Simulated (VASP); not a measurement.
Write the native input for VASP 6.6.1 that does the following.

| Item | Value |
| --- | --- |
| Task | single point |
| Functional | PBE |
| Dispersion | D3(BJ) |
| Potentials or basis | VASP PAW PBE potentials, release 64 (Sn_d, Te) |
| Cutoff | 520 eV |
| k mesh | 2 × 2 × 2, shifted |
| Occupations | fermi-dirac, width 0.05 eV |
| Spin | no spin polarisation |
| Dipole correction | no |
| Further INCAR settings | LREAL = Auto; ALGO = Normal; EDIFF = 1e-06; NBANDS = 138 |

The structure of SnTe lies in POSCAR:

```
SnTe
1.0
   -3.8258851589      7.6517703178      3.8258851589
    3.8258851589      3.8258851589      7.6517703178
    3.8258851589      7.6517703178     -3.8258851589
Sn Te
12 12
Direct
    0.5763775767      0.3248152036      0.2524178615
    0.8143035848      0.3177740443      0.5062864983
    0.9274469008      0.6586544626      0.2473359656
    0.0940032572      0.3339809256      0.7508340895
    0.1753841195      0.6590626470      0.5087103818
    0.2506373802      0.0017607254      0.2454220294
    0.3488262048      0.3299147642      0.0123741299
    0.4107380867      0.6723011521      0.7616712549
    0.4810512705     -0.0135059813      0.5033340443
    0.6616268684      0.6509857362     -0.0065752758
    0.7533772483     -0.0253906384      0.7501533321
    0.0148723100     -0.0133937632      0.0058707329
    0.9611596874      0.3281395759      0.1161475663
    0.1891603651      0.3407167960      0.3744909846
    0.2971362276      0.6669113754      0.1361765260
    0.4569280077      0.3205954393      0.6286345905
    0.5343994043      0.6730612376      0.3740380828
    0.6179900167      0.0275202545      0.1120359034
    0.7165670521      0.3267714393      0.8592067230
    0.7707919329      0.6723713755      0.6298923386
    0.8785666437     -0.0138484728      0.3618009147
    0.0321547594      0.6641432142      0.8659030819
    0.1383257672     -0.0166821526      0.6226926322
    0.3861492671      0.0055022561      0.8645815576
```

This cell differs from its parent crystal: dynamics (nvt langevin) at 150 K, volume x 1.0, from the last frame before.

One way to write it, as run:

INCAR

```
SYSTEM = SnTe
PREC = Accurate
ENCUT = 520
EDIFF = 1E-6
ISMEAR = -1
SIGMA = 0.05
LREAL = Auto
LASPH = .True.
NELM = 100
ALGO = Normal
ISIF = 2
LWAVE = .False.
LCHARG = .True.
GGA = PE
IVDW = 12
LELF = .True.
LVHAR = .True.
NBANDS = 138
```

KPOINTS

```
Automatic mesh
0
Gamma
  2 2 2
  0.5 0.5 0.5
```

Potentials or basis: VASP PAW PBE potentials, release 64 (Sn_d, Te).

Run with:

```bash
$ cat potpaw_PBE.64/Sn_d/POTCAR potpaw_PBE.64/Te/POTCAR > POTCAR
$ mpirun -np 1 vasp_std > vasp.out
```

It gave:

```
Pressure                   : 0.6 GPa
Largest force              : 0.501 eV/Å
Band gap on the k mesh     : zero (bands 120 and 121 overlap by 0.22 eV)
Dispersion energy per atom : -0.444 eV
```

Caveat: the k points lie up to 0.40 Å⁻¹ apart; the atoms stand as in a frame of molecular dynamics; semilocal functionals underestimate gaps, and a narrow one can read as zero; spin-orbit coupling is left out, which moves the levels of the heavy elements.

Run time: 53 min on 1 thread of Oxide Virtual Turin-like Processor, with other jobs on the host, peak memory 0.9 GiB.
